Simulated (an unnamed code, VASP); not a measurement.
# CuSb2: VASP beside the unnamed code

```
CELL_PARAMETERS angstrom
4.03197 0.00000 0.00000
-2.01598 3.49179 0.05238
0.00000 0.07441 4.96058
ATOMIC_POSITIONS crystal
Cu 0.00000 0.00000 0.00000
Sb 0.33333 0.66667 0.25886
Sb 0.66667 0.33333 0.74114
```

Change from the starting cell: strain e4 = +0.03, atoms carried along.

Alike in both runs: task single point; functional PBE; k mesh 10 × 10 × 8; occupations gaussian, width 0.05 eV; no spin polarisation.

|  | VASP | unnamed code |
| --- | --- | --- |
| version | VASP 6.6.1 | unnamed code |
| potentials or method | VASP PAW PBE potentials, release 64 (Cu, Sb), cutoff 520 eV | scalar-relativistic, plane waves, PAW |
| valence electrons in the cell | 21 | 49 |

The unnamed code gave:

```
gap on the k mesh at the Fermi level (eV)                     : none
pressure (GPa)                                                : 0.1
traceless stress, the component that is largest in VASP (GPa) : -1.04
rms of the force components (eV/Å)                            : 0.051
```

Q: What did VASP give for the same quantities?

A: gap on the k mesh at the Fermi level (eV): none; pressure (GPa): 0.1; traceless stress, the component that is largest in VASP (GPa): -1.03; rms of the force components (eV/Å): 0.054.

Atom by atom the forces differ by 0.013 eV/Å (rms over components). A gap of «none» marks a metal or a gap that the smearing closes. VASP's potentials hold 21 valence electrons a cell and the unnamed code's 49, so a difference there can come from the potentials and not from the codes.

Spin-orbit coupling is off throughout.

Run times:

- unnamed code: 11 s of wall time on 2 threads of an Arm Neoverse V2, started by `dft run input.yaml --threads 2 --pin off --max-ram 2662MiB --backend cpu --events-out ev --progress --plain --runs-dir out`.

Each run was timed once on a host shared with other jobs, which can slow it. A run may also have computed things that aren't shown. The unnamed code was a development build.
